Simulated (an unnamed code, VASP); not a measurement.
## Two plane-wave programs on Li2S

```
Li S
1.0
     0.00000    2.85252    2.85252
     2.85252    0.00000    2.85252
     2.85252    2.85252    0.00000
Li S
2 1
Direct
  0.25000 0.25000 0.25000
  0.75000 0.75000 0.75000
  0.00000 0.00000 0.00000
```

Alike in both runs: functional PBE; k mesh 5 × 5 × 5; no spin polarisation.

The unnamed code relaxed the structure, and its values are those at the end. VASP's run is a single point on that final structure, the one shown.

|  | VASP | unnamed code |
| --- | --- | --- |
| version | VASP 6.6.1 | unnamed code |
| potentials or method | VASP PAW PBE potentials, release 64 (Li_sv, S), cutoff 750 eV | PAW plane waves |
| occupations | tetrahedron | tetrahedron-uncorrected |
| valence electrons in the cell | 12 | 12 |

The unnamed code gave:

- gap on the k mesh at the Fermi level (eV): 3.68
- pressure (GPa): 0.0

Task: Estimate VASP's values.

Result: gap on the k mesh at the Fermi level (eV): 3.68; pressure (GPa): -0.1.

The unnamed code's warnings: band table not solved further, forces under tetrahedra.
